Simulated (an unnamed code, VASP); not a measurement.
**Al7WN8 in VASP and in the unnamed code**

File INCAR:

```
PREC     = Accurate       # precision mode
ENCUT    = 600            # plane-wave cutoff, eV
EDIFF    = 1E-6           # SCF threshold, eV
ISMEAR   = 0              # smearing method
SIGMA    = 0.05           # smearing width, eV
LREAL    = F              # projectors in reciprocal space
LASPH    = T              # aspherical terms in the spheres
NELM     = 120            # most SCF steps
ALGO     = Normal         # electronic algorithm
ISIF     = 2              # what is computed and relaxed
LWAVE    = F              # write WAVECAR
LCHARG   = T              # write CHGCAR
GGA      = PS             # functional
LELF     = T              # ELF
LVHAR    = T            
NBANDS   = 52             # bands
GGA_COMPAT= F
```

KPOINTS

```
Automatic mesh
0
Gamma
  3 3 4
```

Contents of POSCAR:

```
Al7WN8
1.0
    6.2200009000      0.0000000000      0.0000000000
   -3.1100004000      5.3866788000      0.0000000000
    0.0000000000      0.0000000000      4.9800000000
W Al N
1 7 8
Direct
    0.3336873713      0.1665321416      0.9721972734
    0.3347825726      0.6676874447      0.0050171708
    0.8305204223      0.1606029630      0.0063050166
    0.8324782190      0.6686143147      0.0053127865
    0.1620635669      0.3349769800      0.4983013746
    0.1628854319      0.8265037210      0.4967384764
    0.6730319371      0.3354129767      0.4986317382
    0.6651486330      0.8312719323      0.5013592272
    0.3334870434      0.1667197231      0.4161616001
    0.3340257901      0.6661126334      0.3808575791
    0.8309910598      0.1624430570      0.3822611009
    0.8313708527      0.6663925814      0.3811666886
    0.1513327962      0.3450459861      0.8763555200
    0.1517800753      0.8045785911      0.8737305844
    0.6939060740      0.3456547497      0.8770808695
    0.6645402463      0.8304640461      0.8804847076
```

Input for the unnamed code:

```yaml
crystal:
  lattice:
    - [6.2200009, 0.0, 0.0]
    - [-3.1100004, 5.3866788, 0.0]
    - [0.0, 0.0, 4.98]
  atoms:
    - { symbol: W, position: [0.3336873713, 0.1665321416, 0.9721972734] }
    - { symbol: Al, position: [0.3347825726, 0.6676874447, 0.0050171708] }
    - { symbol: Al, position: [0.8305204223, 0.160602963, 0.0063050166] }
    - { symbol: Al, position: [0.832478219, 0.6686143147, 0.0053127865] }
    - { symbol: Al, position: [0.1620635669, 0.33497698, 0.4983013746] }
    - { symbol: Al, position: [0.1628854319, 0.826503721, 0.4967384764] }
    - { symbol: Al, position: [0.6730319371, 0.3354129767, 0.4986317382] }
    - { symbol: Al, position: [0.665148633, 0.8312719323, 0.5013592272] }
    - { symbol: "N", position: [0.3334870434, 0.1667197231, 0.4161616001] }
    - { symbol: "N", position: [0.3340257901, 0.6661126334, 0.3808575791] }
    - { symbol: "N", position: [0.8309910598, 0.162443057, 0.3822611009] }
    - { symbol: "N", position: [0.8313708527, 0.6663925814, 0.3811666886] }
    - { symbol: "N", position: [0.1513327962, 0.3450459861, 0.87635552] }
    - { symbol: "N", position: [0.1517800753, 0.8045785911, 0.8737305844] }
    - { symbol: "N", position: [0.693906074, 0.3456547497, 0.8770808695] }
    - { symbol: "N", position: [0.6645402463, 0.8304640461, 0.8804847076] }
basis:
  ecutwfc: 420
  ecutrho_ratio: 4
kpoints:
  mp_grid: { grid: [3, 3, 4] }
hamiltonian:
  xc: pbesol
scf:
  occupations: { method: gaussian, width: 0.05 }
  lower_state_search: "off"
  max_iter: 150
output:
  forces: true
  stress: true
  eigenvalues: true
  populations: true
  hubbard: { sites: [{ site: 0, l: d }] }
```

Alike in both runs: task single point; functional PBEsol; k mesh 3 × 3 × 4; occupations gaussian, width 0.05 eV; no spin polarisation.

|  | VASP | unnamed code |
| --- | --- | --- |
| version | VASP 6.6.1 | unnamed code |
| potentials or method | VASP PAW PBE potentials, release 64 (W_sv, Al, N) | scalar-relativistic, plane waves, PAW |
| plane-wave cutoff (eV) | 600 | 420 |
| valence electrons in the cell | 75 | 75 |

```tsv
	VASP	unnamed code	unnamed code less VASP
gap on the k mesh at the Fermi level (eV)	none	none	-
pressure (GPa)	7.4	7.3	-0.10
traceless stress, the component that is largest in VASP (GPa)	-3.64	-3.57	+0.067
rms of the force components (eV/Å)	0.257	0.270	+0.0126
```

VASP's potentials were made for PBE, not for PBEsol. Atom by atom the forces differ by 0.022 eV/Å (rms over components). A gap of «none» marks a metal or a gap that the smearing closes. The functional is the same, so the differences come from potentials, cutoffs and numerics.

The k mesh is coarse, so the values compare programs but aren't converged. Spin-orbit coupling is off throughout.

How long it took:

- unnamed code: 7.6 s of wall time on 4 threads of an Arm Neoverse V1, started by `dft run input.yaml --threads 4 --pin off --max-ram 8192MiB --backend cpu --events-out ev --progress --plain --runs-dir out`.

Each time is that of a single run on a shared host, so it is rough. A time includes anything else that the run computed. The unnamed code was a development build. These times show the scale of the cost.
